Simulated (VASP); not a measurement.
# GaAs (F-43m) in VASP: single point with PBE

Aim: the single point of GaAs with PBE.

All numbers are computed with VASP 6.6.1; they aren't measurements. Logs are shortened: lines on timing, memory, paths and dates and some standing lists are left out, and cuts for length are marked.

## 1. The cell of the first run

Symmetry: F-43m, No. 216, cubic system. Conventional cell: a = 5.746 Å, b = 5.746 Å, c = 5.746 Å, α = 90.00°, β = 90.00°, γ = 90.00°. Ga (site symmetry -43m) has 4 As at 2.49 Å within 3.3 Å. Within 3.3 Å of As (site symmetry -43m) lie 4 Ga at 2.49 Å.

## 2. Single point, PBE

Input file INCAR:

```
PREC = Accurate
ENCUT = 500
EDIFF = 1E-6
ISMEAR = 0
SIGMA = 0.01
LREAL = False
LASPH = True
NELM = 120
ALGO = Normal
ISIF = 2
LWAVE = False
LCHARG = True
GGA = PE
LELF = True
LVHAR = True
NBANDS = 16
GGA_COMPAT = False
```

Input file KPOINTS:

```
Automatic mesh
0
Gamma
  10 10 10
```

Input file POSCAR:

```
GaAs
1.0
    0.0000000000      2.8729561780      2.8729561780
    2.8729561780      0.0000000000      2.8729561780
    2.8729561780      2.8729561780      0.0000000000
Ga As
1 1
Direct
    0.0000000000      0.0000000000      0.0000000000
    0.2500000000      0.2500000000      0.2500000000
```

Potentials or basis: VASP PAW PBE potentials, release 64 (Ga_d, As).

Launch:

```
> cat potpaw_PBE.64/Ga_d/POTCAR potpaw_PBE.64/As/POTCAR > POTCAR
> mpirun -np 1 vasp_std > vasp.out
```

OUTCAR:

```text
PREC = Accurate
   ENCUT = 500
   EDIFF = 1E-6
   ISMEAR = 0
   LREAL = False
   LASPH = True
   NELM = 120
   ISIF = 2
   GGA = PE

 ion  position               nearest neighbor table
   1  0.000  0.000  0.000-   2 2.49   2 2.49   2 2.49   2 2.49
   2  0.250  0.250  0.250-   1 2.49   1 2.49   1 2.49   1 2.49

  LATTYP: Found a face centered cubic cell.
 ALAT       =     5.7459123560

  Lattice vectors:

 A1 = (   0.0000000000,   2.8729561780,   2.8729561780)
 A2 = (   2.8729561780,   0.0000000000,   2.8729561780)
 A3 = (   2.8729561780,   2.8729561780,   0.0000000000)

Analysis of symmetry for initial positions (statically):
=====================================================================
 Subroutine PRICEL returns:
 Original cell was already a primitive cell.

 Routine SETGRP: Setting up the symmetry group for a
 face centered cubic supercell.

 Subroutine GETGRP returns: Found 24 space group operations
 (whereof 24 operations were pure point group operations)
 out of a pool of 48 trial point group operations.

The static configuration has the point symmetry T_d .

Analysis of symmetry for dynamics (positions and initial velocities):
=====================================================================
 Subroutine PRICEL returns:
 Original cell was already a primitive cell.

 Routine SETGRP: Setting up the symmetry group for a
 face centered cubic supercell.

 Subroutine GETGRP returns: Found 24 space group operations
 (whereof 24 operations were pure point group operations)
 out of a pool of 48 trial point group operations.

The dynamic configuration has the point symmetry T_d .

 Subroutine INISYM returns: Found 24 space group operations
 (whereof 24 operations are pure point group operations),
 and found     1 'primitive' translations

----------------------------------------------------------------------------------------

                                     Primitive cell

  volume of cell :      47.4261

  direct lattice vectors                    reciprocal lattice vectors
     0.000000000  2.872956178  2.872956178    -0.174036765  0.174036765  0.174036765
     2.872956178  0.000000000  2.872956178     0.174036765 -0.174036765  0.174036765
     2.872956178  2.872956178  0.000000000     0.174036765  0.174036765 -0.174036765

  length of vectors
     4.062973591  4.062973591  4.062973591     0.301440520  0.301440520  0.301440520

  position of ions in fractional coordinates (direct lattice)
     0.000000000  0.000000000  0.000000000
     0.250000000  0.250000000  0.250000000

  ion indices of the primitive-cell ions
   primitive index   ion index
                 1           1
                 2           2

----------------------------------------------------------------------------------------

 KPOINTS: Automatic mesh

Automatic generation of k-mesh.
 Grid dimensions read from file:
 generate k-points for:   10   10   10

 Generating k-lattice:

  Cartesian coordinates                     Fractional coordinates (reciprocal lattice)
    -0.017403677  0.017403677  0.017403677     0.100000000  0.000000000  0.000000000
     0.017403677 -0.017403677  0.017403677     0.000000000  0.100000000  0.000000000
     0.017403677  0.017403677 -0.017403677     0.000000000  0.000000000  0.100000000

  Length of vectors
     0.030144052  0.030144052  0.030144052

  Shift w.r.t. Gamma in fractional coordinates (k-lattice)
     0.000000000  0.000000000  0.000000000

 Subroutine IBZKPT returns following result:
 ===========================================

 Found     47 irreducible k-points:

 Following reciprocal coordinates:
            Coordinates               Weight
  0.000000  0.000000  0.000000      1.000000
  0.100000  0.000000  0.000000      8.000000
  0.200000  0.000000  0.000000      8.000000
  0.300000  0.000000  0.000000      8.000000
  0.400000  0.000000  0.000000      8.000000
  0.500000  0.000000  0.000000      4.000000
[... 16 lines left out ...]
  0.300000  0.300000  0.000000      6.000000
  0.400000  0.300000  0.000000     24.000000
 [... further k-points ...]
   k-points           NKPTS =     47   k-points in BZ     NKDIM =     47   number of bands    NBANDS=     16
   number of dos      NEDOS =    301   number of ions     NIONS =      2
   total plane-waves  NPLWV =  27000
   dimension x,y,z NGX =    30 NGY =   30 NGZ =   30
   dimension x,y,z NGXF=    60 NGYF=   60 NGZF=   60
   ions per type =               1   1
   NGX,Y,Z   is equivalent  to a cutoff of  12.28, 12.28, 12.28 a.u.
   NGXF,Y,Z  is equivalent  to a cutoff of  24.55, 24.55, 24.55 a.u.
 SYSTEM =  unknown system
   PREC   = accura    normal or accurate (medium, high low for compatibility)
   ISTART =      0    job   : 0-new  1-cont  2-samecut
   ICHARG =      2    charge: 1-file 2-atom 10-const
   ISPIN  =      1    spin polarized calculation?
   LNONCOLLINEAR =      F non collinear calculations
   LSORBIT =      F    spin-orbit coupling
   LASPH  =      T    aspherical Exc in radial PAW
   ENCUT  =  500.0 eV  36.75 Ry    6.06 a.u.   7.41  7.41  7.41*2*pi/ulx,y,z
   NELM   =    120;   NELMIN=  2; NELMDL= -5     # of ELM steps
   EDIFF  = 0.1E-05   stopping-criterion for ELM
   LREAL  =      F    real-space projection
   EDIFFG = 0.1E-04   stopping-criterion for IOM
   NSW    =      0    number of steps for IOM
   IBRION =     -1    ionic relax: 0-MD 1-quasi-New 2-CG
   NFREE  =      0    steps in history (QN), initial steepest desc. (CG)
   ISIF   =      2    stress and relaxation
   ISYM   =      2    0-nonsym 1-usesym 2-fastsym
   POTIM  = 0.5000    time-step for ionic-motion
   TEBEG  =    0.0;   TEEND  =   0.0 temperature during run
   PSTRESS=    0.0 pullay stress
   NELECT =      18.0000    total number of electrons
   NUPDOWN=      -1.0000    fix difference up-down
   EMIN   =  10.00;   EMAX   =-10.00  energy-range for DOS
   EFERMI =   0.00;   METHOD = LEGACY
   ISMEAR =     0;   SIGMA  =   0.01  broadening in eV -4-tet -1-fermi 0-gaus
   EFERMI_NEDOS =   21; number of points for ismear=-14 and -15
   IALGO  =     38    algorithm
   IMIX   =      4    mixing-type and parameters
     AMIX     =   0.40;   BMIX     =  1.00
     AMIX_MAG =   1.60;   BMIX_MAG =  1.00
  volume/ion in A,a.u.               =      23.71       160.02
  Fermi-wavevector in a.u.,A,eV,Ry     =   1.185296  2.239884 19.115173  1.404926
  Thomas-Fermi vector in A             =   2.321492
   LORBIT       =      0    0 simple, 1 ext, 2 COOP (PROOUT), +10 PAW based schemes
   GGA     = PE    functional components
   LHFCALC =     F    Hartree Fock is set to
   AEXX    =    0.0000 exact exchange contribution
   IVDW    =     0    specifies the selected vdW correction
   LEPSILON=     F    determine dielectric tensor
   LRPA    =     F    only Hartree local field effects (RPA)
 non-spin polarized calculation
 Gauss-broadening in eV      SIGMA  =   0.01
  energy-cutoff  :      500.00
  volume of cell :       47.43
 maximum number of plane-waves:      1243
 NGX is ok and might be reduce to    30

 number of electron      17.9999987 magnetization

 Free energy of the ion-electron system (eV)
  ---------------------------------------------------
  ext. energy  EPLUGINS =         0.00000000
  ---------------------------------------------------
  free energy    TOTEN  =        -8.27514648 eV

  energy without entropy =       -8.27514648  energy(sigma->0) =       -8.27514648

 E-fermi :   3.5568     XC(G=0):  -9.3716

 val. band max:        3.4870777764   @ k =   0.0000   0.0000   0.0000
 cond. band min:       3.6481503355   @ k =   0.0000   0.0000   0.0000
 fundamental gap:      0.1610725590
 Fermi energy:         3.5568221952

 k-point     1 :       0.0000    0.0000    0.0000
  band No.  band energies     occupation
      1     -11.2392      2.00000
      2     -11.2392      2.00000
      3     -11.2392      2.00000
      4     -11.1713      2.00000
      5     -11.1713      2.00000
      6      -8.9007      2.00000
[... 8 lines left out ...]
     15      13.4900      0.00000
     16      13.4900      0.00000

 k-point     2 :       0.1000    0.0000    0.0000
  band No.  band energies     occupation
      1     -11.2462      2.00000
      2     -11.2373      2.00000
      3     -11.2373      2.00000
      4     -11.1714      2.00000
      5     -11.1714      2.00000
      6      -8.7914      2.00000
[... 8 lines left out ...]
     15      12.8591      0.00000
     16      12.8591      0.00000

 k-point     3 :       0.2000    0.0000    0.0000
  band No.  band energies     occupation
      1     -11.2635      2.00000
      2     -11.2324      2.00000
      3     -11.2324      2.00000
      4     -11.1713      2.00000
      5     -11.1713      2.00000
      6      -8.4778      2.00000
[... 8 lines left out ...]
     15      12.3848      0.00000
     16      12.4186      0.00000

 k-point     4 :       0.3000    0.0000    0.0000
  band No.  band energies     occupation
      1     -11.2833      2.00000
      2     -11.2273      2.00000
      3     -11.2273      2.00000
      4     -11.1703      2.00000
      5     -11.1703      2.00000
      6      -8.0105      2.00000
[... 8 lines left out ...]
     15      12.7278      0.00000
     16      12.7278      0.00000

 k-point     5 :       0.4000    0.0000    0.0000
  band No.  band energies     occupation
      1     -11.2984      2.00000
      2     -11.2239      2.00000
      3     -11.2239      2.00000
      4     -11.1688      2.00000
      5     -11.1688      2.00000
      6      -7.5189      2.00000
[... 8 lines left out ...]
     15      13.8795      0.00000
     16      13.8795      0.00000

 k-point     6 :       0.5000    0.0000    0.0000
  band No.  band energies     occupation
      1     -11.3040      2.00000
      2     -11.2228      2.00000
      3     -11.2228      2.00000
      4     -11.1680      2.00000
      5     -11.1680      2.00000
      6      -7.2822      2.00000
[... 8 lines left out ...]
     15      15.1186      0.00000
     16      15.1186      0.00000

 k-point     7 :       0.1000    0.1000    0.0000
  band No.  band energies     occupation
      1     -11.2505      2.00000
      2     -11.2354      2.00000
      3     -11.2354      2.00000
      4     -11.1728      2.00000
      5     -11.1702      2.00000
      6      -8.7550      2.00000
[... 8 lines left out ...]
     15      12.0194      0.00000
     16      13.6473      0.00000

 k-point     8 :       0.2000    0.1000    0.0000
  band No.  band energies     occupation
      1     -11.2645      2.00000
      2     -11.2315      2.00000
      3     -11.2305      2.00000
      4     -11.1741      2.00000
      5     -11.1693      2.00000
      6      -8.5090      2.00000
[... 8 lines left out ...]
     15      12.7905      0.00000
     16      13.3744      0.00000

 k-point     9 :       0.3000    0.1000    0.0000
  band No.  band energies     occupation
      1     -11.2822      2.00000
      2     -11.2270      2.00000
      3     -11.2251      2.00000
      4     -11.1744      2.00000
      5     -11.1682      2.00000
      6      -8.0892      2.00000
[... 8 lines left out ...]
     15      13.1621      0.00000
     16      13.4959      0.00000
[... 172 lines left out ...]
 k-point    19 :       0.5000    0.2000    0.0000
  band No.  band energies     occupation
      1     -11.3105      2.00000
      2     -11.2173      2.00000
      3     -11.2134      2.00000
      4     -11.1765      2.00000
      5     -11.1662      2.00000
      6      -7.1051      2.00000
[... 8 lines left out ...]
     15      15.1153      0.00000
     16      15.1835      0.00000

 k-point    20 :      -0.4000    0.2000    0.0000
  band No.  band energies     occupation
      1     -11.3099      2.00000
      2     -11.2182      2.00000
      3     -11.2146      2.00000
      4     -11.1731      2.00000
      5     -11.1690      2.00000
      6      -7.0395      2.00000
[... 8 lines left out ...]
     15      13.4235      0.00000
     16      14.9015      0.00000

 k-point    21 :      -0.3000    0.2000    0.0000
  band No.  band energies     occupation
      1     -11.3022      2.00000
      2     -11.2198      2.00000
      3     -11.2185      2.00000
      4     -11.1722      2.00000
      5     -11.1706      2.00000
      6      -7.3767      2.00000
[... 8 lines left out ...]
     15      13.4954      0.00000
     16      15.3523      0.00000

 k-point    22 :      -0.2000    0.2000    0.0000
  band No.  band energies     occupation
      1     -11.2893      2.00000
      2     -11.2244      2.00000
      3     -11.2228      2.00000
      4     -11.1737      2.00000
      5     -11.1694      2.00000
      6      -7.8486      2.00000
[... 8 lines left out ...]
     15      13.8697      0.00000
     16      14.5437      0.00000

 k-point    23 :       0.3000    0.3000    0.0000
  band No.  band energies     occupation
      1     -11.3050      2.00000
      2     -11.2126      2.00000
      3     -11.2126      2.00000
      4     -11.1840      2.00000
      5     -11.1641      2.00000
      6      -7.6966      2.00000
[... 8 lines left out ...]
     15      14.8897      0.00000
     16      15.6237      0.00000

 k-point    24 :       0.4000    0.3000    0.0000
  band No.  band energies     occupation
      1     -11.3154      2.00000
      2     -11.2087      2.00000
      3     -11.2076      2.00000
      4     -11.1856      2.00000
      5     -11.1631      2.00000
      6      -7.2941      2.00000
[... 8 lines left out ...]
     15      15.5512      0.00000
     16      15.9805      0.00000

 [... further k-points ...]
[... 5 lines left out ...]
  --------------------------------------------------------------------------------------
  -------------------------------------------------------------------------------------
  Total        0.0359531      0.0359531      0.0359531      0.0000000     -0.0000000      0.0000000
  in kB        1.2145900      1.2145900      1.2145900      0.0000000     -0.0000000      0.0000000
  external PRESSURE =       1.2145900 kB  Pullay stress =       0.0000000 kB

 VOLUME and BASIS-vectors are now :
 -----------------------------------------------------------------------------
  energy-cutoff  :      500.00
  volume of cell :       47.43
      direct lattice vectors                 reciprocal lattice vectors
     0.000000000  2.872956178  2.872956178    -0.174036765  0.174036765  0.174036765
     2.872956178  0.000000000  2.872956178     0.174036765 -0.174036765  0.174036765
     2.872956178  2.872956178  0.000000000     0.174036765  0.174036765 -0.174036765

 POSITION                                       TOTAL-FORCE (eV/Angst)
 -----------------------------------------------------------------------------------
      0.00000      0.00000      0.00000         0.000000      0.000000      0.000000
      1.43648      1.43648      1.43648        -0.000000     -0.000000     -0.000000
 -----------------------------------------------------------------------------------
    total drift:                                0.000000      0.000000      0.000000

  FREE ENERGIE OF THE ION-ELECTRON SYSTEM (eV)
  ---------------------------------------------------
  free  energy   TOTEN  =        -8.2751464834 eV

  energy  without entropy=       -8.2751464834  energy(sigma->0) =       -8.27514648
```

Wall time 34 s (1 thread of Intel Xeon 8481C, shared host); peak memory 0.19 GiB.

What came out:

```
Free energy            : -8.2751 eV
Pressure               : 0.1 GPa
Band gap on the k mesh : 0.16 eV
```

Caveat: semilocal functionals underestimate gaps, and a narrow one can read as zero.
